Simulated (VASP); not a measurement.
GaSb:

```
CELL_PARAMETERS angstrom
0.00000 3.04800 3.04800
3.04800 0.00000 3.04800
3.04800 3.04800 0.00000
ATOMIC_POSITIONS crystal
Ga 0.00000 0.00000 0.00000
Sb 0.25000 0.25000 0.25000
```

* Program: VASP 6.6.1
* Task: relaxation of cell and atoms
* Functional: PBE
* Potentials or basis: VASP PAW PBE potentials, release 64 (Ga_d, Sb)
* Cutoff: 500 eV
* k mesh: 8 × 8 × 8
* Occupations: gaussian, width 0.01 eV
* Spin: no spin polarisation

At the start: pressure 3.0 GPa; volume 28.32 Å³/atom.

Problem. Where does the relaxation end?

Solution. Over 19 steps the energy falls by 15.3 meV/atom and the volume is 30.04 Å³/atom (+6.1 %); space group F-43m (No. 216, to 0.1 Å) before and after.

The path:
```tsv
step	energy change (eV)	largest force (eV/Å)	pressure (GPa)	volume (Å³)
1	0.0000	0.0000	2.98	56.63
2	-0.0283	0.0000	-0.71	61.07
3	-0.0306	0.0000	-0.04	60.07
4	-0.0306	0.0000	0.05	60.00
5	-0.0306	0.0000	0.05	60.00
6	-0.0306	0.0000	0.04	60.01
7	-0.0306	0.0000	0.05	60.01
8	-0.0306	0.0000	0.05	60.01
9	-0.0306	0.0000	0.05	60.01
10	-0.0306	0.0000	0.05	60.01
11	-0.0306	0.0000	0.05	60.01
12	-0.0306	0.0000	0.04	60.01
13	-0.0306	0.0000	0.03	60.02
14	-0.0306	0.0000	0.02	60.03
15	-0.0306	0.0000	0.01	60.06
16	-0.0306	0.0000	-0.03	60.11
17	-0.0306	0.0000	0.02	60.07
18	-0.0306	0.0000	-0.02	60.09
19	-0.0306	0.0000	0.01	60.08
```

Final structure:
```
Ga Sb
1.0
     0.00000    3.10862    3.10862
     3.10862    0.00000    3.10862
     3.10862    3.10862    0.00000
Ga Sb
1 1
Direct
  0.00000 0.00000 0.00000
  0.25000 0.25000 0.25000
```

Cost: the PBE cell relaxation behind this (2 atoms in its input) took 2.4 min on one MPI rank of Intel Xeon 8481C. The command was `mpirun -np 1 vasp_std > vasp.out`. The host was shared with other jobs.
